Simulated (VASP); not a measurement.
Here is a VASP 6.6.1 calculation.

INCAR

```
ALGO     = Normal         # electronic algorithm
DIPOL    = 0.5 0.5 0.500
EDIFF    = 1E-6           # SCF threshold, eV
ENCUT    = 520            # plane-wave cutoff, eV
GGA      = PS             # functional
IDIPOL   = 3            
ISIF     = 2              # what is computed and relaxed
ISMEAR   = 0              # smearing method
LASPH    = T              # aspherical terms in the spheres
LCHARG   = T              # write CHGCAR
LDIPOL   = T            
LELF     = T              # ELF
LREAL    = F              # projectors in reciprocal space
LVACPOTAV= T            
LVHAR    = T            
LWAVE    = F              # write WAVECAR
NBANDS   = 36             # bands
NELM     = 80             # most SCF steps
PREC     = Accurate       # precision mode
SIGMA    = 0.1            # smearing width, eV
```

The input KPOINTS:

```
k-points
0
Gamma
  12 12 1
```

File POSCAR:

```
AlNi
1.0
    2.8621655562      0.0000000000      0.0000000000
    0.0000000000      2.8621655562      0.0000000000
    0.0000000000      0.0000000000     25.0175794467
Ni Al
4 4
Direct
    0.5000000000      0.5000000000      0.3036016765
    0.5000000000      0.5000000000      0.4153054999
    0.5000000000      0.5000000000      0.5276583950
    0.5000000000      0.5000000000      0.6446592828
    0.0000000000      0.0000000000      0.3542950888
    0.0000000000      0.0000000000      0.4706185440
    0.0000000000      0.0000000000      0.5853806791
    0.0000000000      0.0000000000      0.6984808339
```

Potentials or basis: VASP PAW PBE potentials, release 64 (Ni, Al).

Run with:

```sh
$ cat potpaw_PBE.64/Ni/POTCAR potpaw_PBE.64/Al/POTCAR > POTCAR
$ mpirun -np 1 vasp_std > vasp.out
```

Estimate the band gap on the k mesh.

zero (bands 26 and 27 overlap by 1.26 eV).

What does it give for the largest force?

0.021 eV/Å.

Forces in eV/Å, atoms in the order of the input:
```
Ni   0.000  0.000 -0.021
Ni   0.000  0.000 -0.010
Ni   0.000  0.000  0.003
Ni   0.000  0.000 -0.007
Al   0.000  0.000  0.019
Al   0.000  0.000  0.002
Al   0.000  0.000  0.003
Al   0.000  0.000  0.011
```

Caveat: the PAW data sets were made with another functional, which shifts forces and pressure a little. Spin polarisation is off, so any magnetic state and its effect on volume and gap are missing.

Timing: the PBEsol single point behind this (8 atoms in its input) needed 17 min of wall time on one MPI rank of Intel Xeon 8259CL. The host was shared, so the time is rough.
